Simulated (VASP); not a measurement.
# Cs2SnPbBr6 (P1) in VASP: single point with PBEsol

Aim: the single point of Cs2SnPbBr6 with PBEsol.

Everything below comes from runs of VASP 6.6.1. Logs are shortened: lines on timing, memory, paths and dates and some standing lists are left out, and cuts for length are marked.

## 1. The cell of the first run

The typed cell holds 40 atoms: a = 11.605 Å, b = 11.605 Å, c = 11.605 Å, α = 90.00°, β = 90.00°, γ = 90.00°.

## 2. Single point, PBEsol

File INCAR:

```
SYSTEM = Cs2SnPbBr6
PREC = Accurate
ENCUT = 520
EDIFF = 1E-6
ISMEAR = -1
SIGMA = 0.05
LREAL = Auto
LASPH = .True.
NELM = 100
ALGO = Normal
ISIF = 2
LWAVE = .False.
LCHARG = .False.
GGA = PS
NBANDS = 202
ISYM = 0
```

File KPOINTS:

```
Automatic mesh
0
Gamma
  1 1 1
  0.25 0.25 0.25
```

File POSCAR:

```
Cs2SnPbBr6
1.0
   11.6045370470      0.0000000000      0.0000000000
    0.0000000000     11.6045370470      0.0000000000
    0.0000000000      0.0000000000     11.6045370470
Cs Pb Sn Br
8 4 4 24
Direct
    0.0013710000      0.9966370000      0.0014460000
    0.9992020000      0.0008950000      0.5016200000
    0.0003430000      0.4992630000      0.9994250000
    0.9992480000      0.4996490000      0.5000940000
    0.5000210000      0.0014170000      0.9987970000
    0.4990010000      0.9982620000      0.4993910000
    0.5014430000      0.4992330000      0.0012390000
    0.4987900000      0.5006900000      0.5006680000
    0.2506960000      0.2497820000      0.2497280000
    0.2503690000      0.7503160000      0.7492520000
    0.7503580000      0.2492570000      0.7499090000
    0.7508730000      0.7495880000      0.2501840000
    0.2503730000      0.2502340000      0.7496950000
    0.2509380000      0.7496040000      0.2492150000
    0.7507140000      0.2495650000      0.2500460000
    0.7505640000      0.7493270000      0.7500890000
    0.2515860000      0.2505490000      0.9967150000
    0.2503710000      0.2482440000      0.5021560000
    0.2516620000      0.7488550000      0.0020610000
    0.2504150000      0.7507210000      0.4967060000
    0.7490860000      0.2481780000      0.0026110000
    0.7517840000      0.2511610000      0.4971880000
    0.7495670000      0.7505550000      0.9967580000
    0.7514100000      0.7476540000      0.5021910000
    0.9979370000      0.2513450000      0.2489540000
    0.0032690000      0.2488660000      0.7488580000
    0.0035030000      0.7491350000      0.2470870000
    0.9979460000      0.7515810000      0.7509950000
    0.5034210000      0.2484280000      0.2494050000
    0.4977890000      0.2519590000      0.7500000000
    0.4979890000      0.7508450000      0.2506010000
    0.5034300000      0.7483350000      0.7472330000
    0.2505520000      0.9970820000      0.2486080000
    0.2512880000      0.0024430000      0.7498200000
    0.2511790000      0.5026310000      0.2498490000
    0.2498010000      0.4969470000      0.7485740000
    0.7517720000      0.0022140000      0.2507060000
    0.7498010000      0.9971630000      0.7494290000
    0.7507140000      0.4967450000      0.2489820000
    0.7521670000      0.5027500000      0.7510680000
```

Potentials or basis: VASP PAW PBE potentials, release 64 (Cs_sv, Pb_d, Sn_d, Br).

Run with:

```
cat potpaw_PBE.64/Cs_sv/POTCAR potpaw_PBE.64/Pb_d/POTCAR potpaw_PBE.64/Sn_d/POTCAR potpaw_PBE.64/Br/POTCAR > POTCAR
mpirun -np 1 vasp_std > vasp.out
```

OUTCAR:

```text
SYSTEM = Cs2SnPbBr6
   PREC = Accurate
   ENCUT = 520
   EDIFF = 1E-6
   ISMEAR = -1
   LREAL = Auto
   LASPH = .True.
   NELM = 100
   ISIF = 2
   GGA = PS
   ISYM = 0

 ion  position               nearest neighbor table
   1  0.001  0.997  0.001-
   2  0.999  0.001  0.502-
   3  0.000  0.499  0.999-
   4  0.999  0.500  0.500-
   5  0.500  0.001  0.999-
   6  0.499  0.998  0.499-
   7  0.501  0.499  0.001-
   8  0.499  0.501  0.501-
   9  0.251  0.250  0.250-  18 2.93  33 2.93  29 2.93  25 2.93  35 2.93  17 2.94
  10  0.250  0.750  0.749-  34 2.93  28 2.93  20 2.93  19 2.93  32 2.94  36 2.94
  11  0.750  0.249  0.750-  38 2.93  30 2.93  21 2.93  22 2.93  26 2.93  40 2.94
  12  0.751  0.750  0.250-  24 2.92  37 2.93  27 2.93  39 2.93  31 2.93  23 2.94
  13  0.250  0.250  0.750-  36 2.86  17 2.87  26 2.87  30 2.87  18 2.87  34 2.88
  14  0.251  0.750  0.249-  35 2.87  31 2.87  19 2.87  27 2.87  33 2.87  20 2.87
  15  0.751  0.250  0.250-  22 2.87  39 2.87  25 2.87  29 2.87  37 2.87  21 2.87
  16  0.751  0.749  0.750-  40 2.86  23 2.86  32 2.87  28 2.87  38 2.88  24 2.88
  17  0.252  0.251  0.997-  13 2.87   9 2.94
  18  0.250  0.248  0.502-  13 2.87   9 2.93
  19  0.252  0.749  0.002-  14 2.87  10 2.93
  20  0.250  0.751  0.497-  14 2.87  10 2.93
  21  0.749  0.248  0.003-  15 2.87  11 2.93
  22  0.752  0.251  0.497-  15 2.87  11 2.93
[... 16 lines left out ...]
  39  0.751  0.497  0.249-  15 2.87  12 2.93
  40  0.752  0.503  0.751-  16 2.86  11 2.94

IMPORTANT INFORMATION: All symmetrisations will be switched off!
NOSYMM: (Re-)initialisation of all symmetry stuff for point group C_1.

----------------------------------------------------------------------------------------

                                     Primitive cell

  volume of cell :    1562.7282

  direct lattice vectors                    reciprocal lattice vectors
    11.604537047  0.000000000  0.000000000     0.086173192  0.000000000  0.000000000
     0.000000000 11.604537047  0.000000000     0.000000000  0.086173192  0.000000000
     0.000000000  0.000000000 11.604537047     0.000000000  0.000000000  0.086173192

  length of vectors
    11.604537047 11.604537047 11.604537047     0.086173192  0.086173192  0.086173192

  position of ions in fractional coordinates (direct lattice)
     0.001371000  0.996637000  0.001446000
     0.999202000  0.000895000  0.501620000
     0.000343000  0.499263000  0.999425000
     0.999248000  0.499649000  0.500094000
     0.500021000  0.001417000  0.998797000
     0.499001000  0.998262000  0.499391000
[... 32 lines left out ...]
     0.750714000  0.496745000  0.248982000
     0.752167000  0.502750000  0.751068000

  ion indices of the primitive-cell ions
   primitive index   ion index
                 1           1
                 2           2
                 3           3
                 4           4
                 5           5
                 6           6
[... 32 lines left out ...]
                39          39
                40          40

----------------------------------------------------------------------------------------

 KPOINTS: Automatic mesh

Automatic generation of k-mesh.
 Grid dimensions read from file:
 generate k-points for:    1    1    1

 Generating k-lattice:

  Cartesian coordinates                     Fractional coordinates (reciprocal lattice)
     0.086173192  0.000000000  0.000000000     1.000000000  0.000000000  0.000000000
     0.000000000  0.086173192  0.000000000     0.000000000  1.000000000  0.000000000
     0.000000000  0.000000000  0.086173192     0.000000000  0.000000000  1.000000000

  Length of vectors
     0.086173192  0.086173192  0.086173192

  Shift w.r.t. Gamma in fractional coordinates (k-lattice)
     0.250000000  0.250000000  0.250000000

 Subroutine IBZKPT returns following result:
 ===========================================

 Found      4 irreducible k-points:

 Following reciprocal coordinates:
            Coordinates               Weight
  0.250000  0.250000  0.250000      2.000000
 -0.250000  0.250000  0.250000      2.000000
 -0.250000 -0.250000  0.250000      2.000000
  0.250000 -0.250000  0.250000      2.000000
   k-points           NKPTS =      4   k-points in BZ     NKDIM =      4   number of bands    NBANDS=    202
   number of dos      NEDOS =    301   number of ions     NIONS =     40
   total plane-waves  NPLWV = 729000
   dimension x,y,z NGX =    90 NGY =   90 NGZ =   90
   dimension x,y,z NGXF=   180 NGYF=  180 NGZF=  180
   ions per type =               8   4   4  24
   NGX,Y,Z   is equivalent  to a cutoff of  12.89, 12.89, 12.89 a.u.
   NGXF,Y,Z  is equivalent  to a cutoff of  25.79, 25.79, 25.79 a.u.
 SYSTEM =  Cs2SnPbBr6
   PREC   = accura    normal or accurate (medium, high low for compatibility)
   ISTART =      0    job   : 0-new  1-cont  2-samecut
   ICHARG =      2    charge: 1-file 2-atom 10-const
   ISPIN  =      1    spin polarized calculation?
   LNONCOLLINEAR =      F non collinear calculations
   LSORBIT =      F    spin-orbit coupling
   LASPH  =      T    aspherical Exc in radial PAW
   ENCUT  =  520.0 eV  38.22 Ry    6.18 a.u.  21.58 21.58 21.58*2*pi/ulx,y,z
   NELM   =    100;   NELMIN=  2; NELMDL= -5     # of ELM steps
   EDIFF  = 0.1E-05   stopping-criterion for ELM
   LREAL  =      T    real-space projection
   EDIFFG = 0.1E-04   stopping-criterion for IOM
   NSW    =      0    number of steps for IOM
   IBRION =     -1    ionic relax: 0-MD 1-quasi-New 2-CG
   NFREE  =      0    steps in history (QN), initial steepest desc. (CG)
   ISIF   =      2    stress and relaxation
   ISYM   =      0    0-nonsym 1-usesym 2-fastsym
   POTIM  = 0.5000    time-step for ionic-motion
   TEBEG  =    0.0;   TEEND  =   0.0 temperature during run
   PSTRESS=    0.0 pullay stress
   NELECT =     352.0000    total number of electrons
   NUPDOWN=      -1.0000    fix difference up-down
   EMIN   =  10.00;   EMAX   =-10.00  energy-range for DOS
   EFERMI =   0.00;   METHOD = LEGACY
   ISMEAR =    -1;   SIGMA  =   0.05  broadening in eV -4-tet -1-fermi 0-gaus
   EFERMI_NEDOS =   21; number of points for ismear=-14 and -15
   IALGO  =     38    algorithm
   IMIX   =      4    mixing-type and parameters
     AMIX     =   0.40;   BMIX     =  1.00
     AMIX_MAG =   1.60;   BMIX_MAG =  1.00
  volume/ion in A,a.u.               =      39.07       263.65
  Fermi-wavevector in a.u.,A,eV,Ry     =   0.996081  1.882320 13.499387  0.992177
  Thomas-Fermi vector in A             =   2.128145
   LORBIT       =      0    0 simple, 1 ext, 2 COOP (PROOUT), +10 PAW based schemes
   GGA     = PS    functional components
   LHFCALC =     F    Hartree Fock is set to
   AEXX    =    0.0000 exact exchange contribution
   IVDW    =     0    specifies the selected vdW correction
   LEPSILON=     F    determine dielectric tensor
   LRPA    =     F    only Hartree local field effects (RPA)
 non-spin polarized calculation
  energy-cutoff  :      520.00
  volume of cell :     1562.73
 maximum number of plane-waves:     42034
 NGX is ok and might be reduce to    90

 number of electron     351.9999961 magnetization

 Free energy of the ion-electron system (eV)
  ---------------------------------------------------
  ext. energy  EPLUGINS =         0.00000000
  ---------------------------------------------------
  free energy    TOTEN  =      -134.87052518 eV

  energy without entropy =     -134.87052518  energy(sigma->0) =     -134.87052518

 E-fermi :   2.0908     XC(G=0):  -7.9455

 val. band max:        0.9052351479   @ k =   0.2500   0.2500   0.2500
 cond. band min:       3.5000912403   @ k =  -0.2500   0.2500   0.2500
 fundamental gap:      2.5948560924
 Fermi energy:         2.0908169183

 k-point     1 :       0.2500    0.2500    0.2500
  band No.  band energies     occupation
      1     -20.0223      2.00000
      2     -20.0205      2.00000
      3     -20.0191      2.00000
      4     -20.0181      2.00000
      5     -20.0173      2.00000
      6     -20.0165      2.00000
[... 180 lines left out ...]
    187       4.2888      0.00000
    188       4.2910      0.00000

 k-point     2 :      -0.2500    0.2500    0.2500
  band No.  band energies     occupation
      1     -20.0223      2.00000
      2     -20.0205      2.00000
      3     -20.0191      2.00000
      4     -20.0181      2.00000
      5     -20.0173      2.00000
      6     -20.0165      2.00000
[... 180 lines left out ...]
    187       4.2890      0.00000
    188       4.2901      0.00000

 k-point     3 :      -0.2500   -0.2500    0.2500
  band No.  band energies     occupation
      1     -20.0223      2.00000
      2     -20.0205      2.00000
      3     -20.0191      2.00000
      4     -20.0181      2.00000
      5     -20.0173      2.00000
      6     -20.0165      2.00000
[... 180 lines left out ...]
    187       4.2886      0.00000
    188       4.2901      0.00000

 k-point     4 :       0.2500   -0.2500    0.2500
  band No.  band energies     occupation
      1     -20.0223      2.00000
      2     -20.0205      2.00000
      3     -20.0191      2.00000
      4     -20.0181      2.00000
      5     -20.0173      2.00000
      6     -20.0165      2.00000
[... 180 lines left out ...]
    187       4.2892      0.00000
    188       4.2903      0.00000
 [bands above 188 left out]

------------------------ aborting loop because EDIFF is reached ----------------------------------------

  FORCE on cell =-STRESS in cart. coord.  units (eV):
  Direction    XX          YY          ZZ          XY          YZ          ZX
  --------------------------------------------------------------------------------------
  -------------------------------------------------------------------------------------
  Total        0.1743410      0.1884837      0.1902911     -0.0007537     -0.0070515     -0.0235527
  in kB        0.1787420      0.1932417      0.1950948     -0.0007727     -0.0072295     -0.0241472
  external PRESSURE =       0.1890262 kB  Pullay stress =       0.0000000 kB

 VOLUME and BASIS-vectors are now :
 -----------------------------------------------------------------------------
  energy-cutoff  :      520.00
  volume of cell :     1562.73
      direct lattice vectors                 reciprocal lattice vectors
    11.604537047  0.000000000  0.000000000     0.086173192  0.000000000  0.000000000
     0.000000000 11.604537047  0.000000000     0.000000000  0.086173192  0.000000000
     0.000000000  0.000000000 11.604537047     0.000000000  0.000000000  0.086173192

 POSITION                                       TOTAL-FORCE (eV/Angst)
 -----------------------------------------------------------------------------------
      0.01591     11.56551      0.01678        -0.002719      0.003494     -0.000671
     11.59528      0.01039      5.82107         0.001780      0.002312     -0.001521
      0.00398      5.79372     11.59786         0.000113     -0.000619      0.002112
     11.59581      5.79820      5.80336        -0.001578     -0.003455     -0.001935
      5.80251      0.01644     11.59058         0.002727      0.001018      0.003295
      5.79068     11.58437      5.79520        -0.000425      0.001169     -0.002991
[... 32 lines left out ...]
      8.71169      5.76450      2.88932        -0.003919      0.008013     -0.008951
      8.72855      5.83418      8.71580         0.003565     -0.017925      0.006076
 -----------------------------------------------------------------------------------
    total drift:                               -0.009728     -0.009708      0.024122

  FREE ENERGIE OF THE ION-ELECTRON SYSTEM (eV)
  ---------------------------------------------------
  free  energy   TOTEN  =      -134.8705251770 eV

  energy  without entropy=     -134.8705251769  energy(sigma->0) =     -134.87052518
```

Run time: 39 min. Hardware: 1 thread of Intel Xeon Platinum 8375C at 2.90GHz (Ice Lake), shared host; peak memory 1.8 GiB.

What came out:

```yaml
Free_energy: -134.8705 eV
Pressure: 0.0 GPa
Largest_force: 0.029 eV/Å
Band_gap_on_the_k_mesh: 2.59 eV
```

Forces on the atoms (eV/Å):
```
Cs  -0.003  0.003 -0.001
Cs   0.002  0.002 -0.002
Cs   0.000 -0.001  0.002
Cs  -0.002 -0.003 -0.002
Cs   0.003  0.001  0.003
Cs   0.000  0.001 -0.003
Cs   0.000 -0.002 -0.004
Cs   0.002  0.000  0.001
Pb   0.000 -0.003 -0.009
Pb   0.021 -0.020 -0.002
Pb   0.008  0.016  0.005
Pb   0.004 -0.006 -0.021
Sn  -0.005 -0.011  0.001
Sn  -0.014  0.011  0.010
Sn  -0.002  0.001 -0.010
Sn  -0.013  0.013 -0.007
Br  -0.004  0.002  0.005
Br   0.004  0.004  0.004
Br   0.005  0.001 -0.002
Br  -0.008  0.003 -0.002
Br   0.003  0.003 -0.001
Br  -0.003  0.000  0.004
Br  -0.004  0.001  0.018
Br   0.013  0.002  0.011
Br   0.004 -0.002 -0.001
Br  -0.004 -0.002  0.004
Br   0.000 -0.002  0.004
Br   0.000  0.000 -0.001
Br  -0.003  0.003  0.003
Br  -0.002 -0.006 -0.007
Br   0.009 -0.004  0.000
Br  -0.007  0.002  0.002
Br  -0.005  0.001 -0.006
Br   0.004  0.005  0.004
Br   0.007 -0.009  0.005
Br  -0.008  0.014 -0.003
Br   0.003 -0.002  0.008
Br  -0.004 -0.007 -0.008
Br  -0.004  0.008 -0.009
Br   0.004 -0.018  0.006
```

Caveat: the PAW data sets were made with another functional, which shifts forces and pressure a little; spin-orbit coupling is left out, which moves the levels of the heavy elements; a shifted mesh leaves out Γ, where band edges can lie.
